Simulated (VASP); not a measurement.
# Rh (Cmcm) in VASP: a series of runs

The runs below take Rh through single point, with PBE.

Everything below comes from runs of VASP 6.6.1. Logs are shortened: lines on timing, memory, paths and dates and some standing lists are left out, and cuts for length are marked.

### Step 1. The cell of the first run

It takes space group Cmcm (No. 63, orthorhombic). The conventional cell has a = 3.803 Å, b = 3.803 Å, c = 3.803 Å, α = 90.00°, β = 90.00°, γ = 90.00°. Rh (site symmetry m2m) has 12 Rh at 2.53 to 2.86 Å within 3.3 Å.

### Step 2. Single point, PBE (atoms displaced along a vibrational mode)

Input file INCAR:

```
  PREC = Accurate
  ENCUT = 520
  EDIFF = 1E-7
  ISMEAR = 0
  SIGMA = 0.15
  LREAL = False
  LASPH = True
  NELM = 100
  ALGO = Fast
  ISIF = 2
  LWAVE = False
  LCHARG = False
  GGA = PE
  NBANDS = 22
```

Input file KPOINTS:

```
regular mesh
0
Gamma
  18 18 12
```

Input file POSCAR:

```
Rh
1.0
    0.0000000000     -1.9015500000     -1.9015500000
    0.0000000000      1.9015500000     -1.9015500000
    3.8031000000      0.0000000000      0.0000000000
Rh
2
Direct
    0.5315532066      0.4684467934      0.5000000000
   -0.0315532066      0.0315532066      0.0000000000
```

Potentials or basis: VASP PAW PBE potentials, release 64 (Rh_pv).

Command:

```sh
cat potpaw_PBE.64/Rh_pv/POTCAR > POTCAR
mpirun -np 1 vasp_std > vasp.out
```

OUTCAR:

```text
PREC = Accurate
   ENCUT = 520
   EDIFF = 1E-7
   ISMEAR = 0
   LREAL = False
   LASPH = True
   NELM = 100
   ISIF = 2
   GGA = PE

 ion  position               nearest neighbor table
   1  0.532  0.468  0.500-   2 2.53   2 2.53   2 2.70   2 2.70   2 2.70   2 2.70   2 2.86   2 2.86

   2  0.968  0.032  0.000-   1 2.53   1 2.53   1 2.70   1 2.70   1 2.70   1 2.70   1 2.86   1 2.86

  LATTYP: Found a simple tetragonal cell.
 ALAT       =     2.6891977995
 C/A-ratio  =     1.4142135624

  Lattice vectors:

 A1 = (   0.0000000000,  -1.9015500000,  -1.9015500000)
 A2 = (   0.0000000000,   1.9015500000,  -1.9015500000)
 A3 = (   3.8031000000,   0.0000000000,   0.0000000000)

Analysis of symmetry for initial positions (statically):
=====================================================================
 Subroutine PRICEL returns:
 Original cell was already a primitive cell.

 Routine SETGRP: Setting up the symmetry group for a
 simple tetragonal supercell.

 Subroutine GETGRP returns: Found  8 space group operations
 (whereof  4 operations were pure point group operations)
 out of a pool of 16 trial point group operations.

The static configuration has the point symmetry C_2v.
 The point group associated with its full space group is D_2h.

Analysis of symmetry for dynamics (positions and initial velocities):
=====================================================================
 Subroutine PRICEL returns:
 Original cell was already a primitive cell.

 Routine SETGRP: Setting up the symmetry group for a
 simple tetragonal supercell.

 Subroutine GETGRP returns: Found  8 space group operations
 (whereof  4 operations were pure point group operations)
 out of a pool of 16 trial point group operations.

The dynamic configuration has the point symmetry C_2v.
 The point group associated with its full space group is D_2h.

 Subroutine INISYM returns: Found  8 space group operations
 (whereof  4 operations are pure point group operations),
 and found     1 'primitive' translations

----------------------------------------------------------------------------------------

                                     Primitive cell

  volume of cell :      27.5032

  direct lattice vectors                    reciprocal lattice vectors
     0.000000000 -1.901550000 -1.901550000     0.000000000 -0.262943388 -0.262943388
[... 77 lines left out ...]
   PREC   = accura    normal or accurate (medium, high low for compatibility)
   ISTART =      0    job   : 0-new  1-cont  2-samecut
   ICHARG =      2    charge: 1-file 2-atom 10-const
   ISPIN  =      1    spin polarized calculation?
   LNONCOLLINEAR =      F non collinear calculations
   LSORBIT =      F    spin-orbit coupling
   LASPH  =      T    aspherical Exc in radial PAW
   ENCUT  =  520.0 eV  38.22 Ry    6.18 a.u.   5.00  5.00  7.07*2*pi/ulx,y,z
   NELM   =    100;   NELMIN=  2; NELMDL= -5     # of ELM steps
   EDIFF  = 0.1E-06   stopping-criterion for ELM
   LREAL  =      F    real-space projection
   EDIFFG = 0.1E-05   stopping-criterion for IOM
   NSW    =      0    number of steps for IOM
   IBRION =     -1    ionic relax: 0-MD 1-quasi-New 2-CG
   NFREE  =      0    steps in history (QN), initial steepest desc. (CG)
   ISIF   =      2    stress and relaxation
   ISYM   =      2    0-nonsym 1-usesym 2-fastsym
   POTIM  = 0.5000    time-step for ionic-motion
   TEBEG  =    0.0;   TEEND  =   0.0 temperature during run
   PSTRESS=    0.0 pullay stress
   NELECT =      30.0000    total number of electrons
   NUPDOWN=      -1.0000    fix difference up-down
   EMIN   =  10.00;   EMAX   =-10.00  energy-range for DOS
   EFERMI =   0.00;   METHOD = LEGACY
   ISMEAR =     0;   SIGMA  =   0.15  broadening in eV -4-tet -1-fermi 0-gaus
   EFERMI_NEDOS =   21; number of points for ismear=-14 and -15
   IALGO  =     68    algorithm
   IMIX   =      4    mixing-type and parameters
     AMIX     =   0.40;   BMIX     =  1.00
     AMIX_MAG =   1.60;   BMIX_MAG =  1.00
  volume/ion in A,a.u.               =      13.75        92.80
  Fermi-wavevector in a.u.,A,eV,Ry     =   1.685211  3.184586 38.639656  2.839935
  Thomas-Fermi vector in A             =   2.768095
   LORBIT       =      0    0 simple, 1 ext, 2 COOP (PROOUT), +10 PAW based schemes
   GGA     = PE    functional components
   LHFCALC =     F    Hartree Fock is set to
   AEXX    =    0.0000 exact exchange contribution
   IVDW    =     0    specifies the selected vdW correction
   LEPSILON=     F    determine dielectric tensor
   LRPA    =     F    only Hartree local field effects (RPA)
 non-spin polarized calculation
 RMM-DIIS sequential band-by-band and
 Gauss-broadening in eV      SIGMA  =   0.15
  energy-cutoff  :      520.00
  volume of cell :       27.50
 maximum number of plane-waves:       776
   NGX = 11   NGY = 11   NGZ = 15

 number of electron      30.0000009 magnetization

 Free energy of the ion-electron system (eV)
  ---------------------------------------------------
  ext. energy  EPLUGINS =         0.00000000
  ---------------------------------------------------
  free energy    TOTEN  =       -14.32682393 eV

  energy without entropy =      -14.29391581  energy(sigma->0) =      -14.31036987

 E-fermi :  11.9428     XC(G=0): -14.0182

 val. band max:       11.9427185742   @ k =   0.4444   0.0000   0.1667
 cond. band min:      11.9448979608   @ k =   0.0556   0.0000   0.1667
 fundamental gap:      0.0021793866
 Fermi energy:        11.9427710202

 k-point     1 :       0.0000    0.0000    0.0000
  band No.  band energies     occupation
      1     -35.2474      2.00000
      2     -34.7595      2.00000
      3     -34.7009      2.00000
      4     -34.4744      2.00000
      5     -34.4656      2.00000
      6     -34.4585      2.00000
[... 589 lines left out ...]
     21      27.2764      0.00000
     22      28.6326      0.00000

 [... further k-points ...]
[... 5 lines left out ...]
  --------------------------------------------------------------------------------------
  -------------------------------------------------------------------------------------
  Total        2.2964099      2.0860882      0.7659082      0.0000000      0.0000000      0.0000000
  in kB      133.7755546    121.5234295     44.6173796      0.0000000      0.0000000      0.0000000
  external PRESSURE =      99.9721212 kB  Pullay stress =       0.0000000 kB

 VOLUME and BASIS-vectors are now :
 -----------------------------------------------------------------------------
  energy-cutoff  :      520.00
  volume of cell :       27.50
      direct lattice vectors                 reciprocal lattice vectors
     0.000000000 -1.901550000 -1.901550000     0.000000000 -0.262943388 -0.262943388
     0.000000000  1.901550000 -1.901550000     0.000000000  0.262943388 -0.262943388
     3.803100000  0.000000000  0.000000000     0.262943388  0.000000000  0.000000000

 POSITION                                       TOTAL-FORCE (eV/Angst)
 -----------------------------------------------------------------------------------
      1.90155     -0.12000     -1.90155         0.000000      1.649695      0.000000
      0.00000     -1.78155     -1.90155         0.000000     -1.649695      0.000000
 -----------------------------------------------------------------------------------
    total drift:                               -0.000000     -0.000000      0.000000

  FREE ENERGIE OF THE ION-ELECTRON SYSTEM (eV)
  ---------------------------------------------------
  free  energy   TOTEN  =       -14.3268239303 eV

  energy  without entropy=      -14.2939158143  energy(sigma->0) =      -14.31036987
```

stdout:

```text
POSCAR found type information on POSCAR Rh
 POSCAR found :  1 types and       2 ions
 scaLAPACK will be used
 LDA part: xc-table for (Slater+PW92), standard interpolation
 POSCAR, INCAR and KPOINTS ok, starting setup
 FFT: planning ... GRIDC
 FFT: planning ... GRID_SOFT
 FFT: planning ... GRID
 WAVECAR not read
 entering main loop
```

Run time: 3.1 min. Hardware: 1 thread of Intel Xeon Platinum 8375C at 2.90GHz (Ice Lake), shared host; peak memory 0.38 GiB.

Results:

| Property | Result |
| --- | --- |
| Free energy | -14.3268 eV |
| Pressure | 10.0 GPa |
| Largest force | 1.650 eV/Å |
| Band gap on the k mesh | zero (bands 15 and 16 overlap by 2.23 eV) |

Forces on the atoms (eV/Å):
```
Rh   0.000  1.650  0.000
Rh   0.000 -1.650  0.000
```

Levels at points of the mesh, in eV from the Fermi level:
```tsv
k point	band 11	band 12	band 13	band 14	band 15	band 16	band 17	band 18	band 19	band 20
(0.00, 0.00, 0.00)	-3.24	-2.96	-1.24	-0.86	0.40	0.62	0.99	3.25	12.17	13.60
(0.50, 0.00, 0.00)	-3.63	-3.37	-1.85	-1.60	-1.60	-0.43	2.52	3.54	12.26	13.23
(0.50, 0.50, 0.00)	0.08	0.47	0.71	0.88	0.94	1.03	3.24	3.85	11.50	12.23
(0.00, 0.00, 0.50)	-2.37	-2.37	-1.29	-1.29	-1.27	-1.27	-0.10	-0.10	17.40	17.40
(0.50, 0.00, 0.50)	-3.06	-3.06	0.23	0.23	0.35	0.35	1.10	1.10	8.49	8.49
(0.50, 0.50, 0.50)	-3.85	-3.85	-1.05	-1.05	0.96	0.96	8.70	8.70	9.62	9.62
```

Caveat: the cell differs from its parent crystal (atoms displaced along a vibrational mode); the stress differs along the axes, from 4 to 13 GPa; forces of over 1 eV/Å act on the atoms, so gaps and moduli don't describe the material at rest.

### Step 3. Single point, PBE (atoms displaced along a vibrational mode)

Input file INCAR:

```
  ALGO = Fast
  EDIFF = 1E-6
  ENCUT = 520
  GGA = PE
  ISIF = 2
  ISMEAR = 0
  LASPH = True
  LCHARG = False
  LREAL = False
  LWAVE = False
  NBANDS = 22
  NELM = 80
  PREC = Accurate
  SIGMA = 0.15
```

Input file KPOINTS:

```
k-points
0
Gamma
  18 18 12
```

Input file POSCAR:

```
Rh
1.0
    0.0000000000     -1.9015500000     -1.9015500000
    0.0000000000      1.9015500000     -1.9015500000
    3.8031000000      0.0000000000      0.0000000000
Rh
2
Direct
    0.4763350951      0.5236649049      0.5000000000
    0.0236649049     -0.0236649049      0.0000000000
```

Potentials or basis: VASP PAW PBE potentials, release 64 (Rh_pv).

Command:

```sh
cat potpaw_PBE.64/Rh_pv/POTCAR > POTCAR
mpirun -np 1 vasp_std > vasp.out
```

Run time: 2.8 min. Hardware: 1 thread of Intel Xeon Platinum 8375C at 2.90GHz (Ice Lake), shared host; peak memory 0.38 GiB.

It converged, with:

- Free energy: -14.4128 eV
- Pressure: 8.1 GPa
- Largest force: 1.219 eV/Å
- Band gap on the k mesh: zero (bands 15 and 16 overlap by 2.31 eV)

Forces on the atoms (eV/Å):
```
Rh   0.000 -1.219  0.000
Rh   0.000  1.219  0.000
```

Stress tensor (GPa, compression positive):
```
9.98 0.00 0.00
0.00 9.41 0.00
0.00 0.00 4.99
```

Levels at points of the mesh, in eV from the Fermi level:
| k point | band 12 | band 13 | band 14 | band 15 | band 16 | band 17 | band 18 | band 19 |
| --- | --- | --- | --- | --- | --- | --- | --- | --- |
| (0.00, 0.00, 0.00) | -3.01 | -1.13 | -0.92 | 0.46 | 0.78 | 0.99 | 3.25 | 12.21 |
| (0.50, 0.00, 0.00) | -3.35 | -1.88 | -1.71 | -1.51 | -0.59 | 2.66 | 3.43 | 12.53 |
| (0.50, 0.50, 0.00) | 0.50 | 0.83 | 0.92 | 0.96 | 1.01 | 3.25 | 3.61 | 11.78 |
| (0.00, 0.00, 0.50) | -2.21 | -1.35 | -1.35 | -1.34 | -1.34 | -0.17 | -0.17 | 17.68 |
| (0.50, 0.00, 0.50) | -3.10 | 0.33 | 0.33 | 0.44 | 0.44 | 0.98 | 0.98 | 8.56 |
| (0.50, 0.50, 0.50) | -3.83 | -1.12 | -1.12 | 0.97 | 0.97 | 9.03 | 9.03 | 9.62 |

Caveat: the cell differs from its parent crystal (atoms displaced along a vibrational mode); the cell stands under pressure; forces of over 1 eV/Å act on the atoms, so gaps and moduli don't describe the material at rest.
